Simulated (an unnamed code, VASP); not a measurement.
Two plane-wave programs on Ca

```xyz
2
Lattice="1.9272 1.1127 6.2827 -1.9272 1.1127 6.2827 0.0000 -2.2253 6.2827" Properties=species:S:1:pos:R:3 pbc="T T T"
Ca    0.0000    0.0000    4.7123
Ca    0.0000    0.0000   14.1357
```

Alike in both runs: functional PBEsol; k mesh 6 × 6 × 6; occupations gaussian, width 0.1 eV; no spin polarisation.

The unnamed code relaxed the structure, and its values are those at the end. VASP's run is a single point on that final structure, the one shown.

```csv
,VASP,unnamed code
version,VASP 6.6.1,unnamed code
potentials or method,"VASP PAW PBE potentials, release 64 (Ca_sv)","scalar-relativistic, plane waves, PAW"
plane-wave cutoff (eV),520,420
valence electrons in the cell,20,20
```

|  | VASP | unnamed code | unnamed code less VASP |
| --- | --- | --- | --- |
| gap on the k mesh at the Fermi level (eV) | none | none | - |
| pressure (GPa) | 0.0 | 0.0 | -0.01 |

VASP's potentials were made for PBE, not for PBEsol. A gap of «none» marks a metal or a gap that the smearing closes.
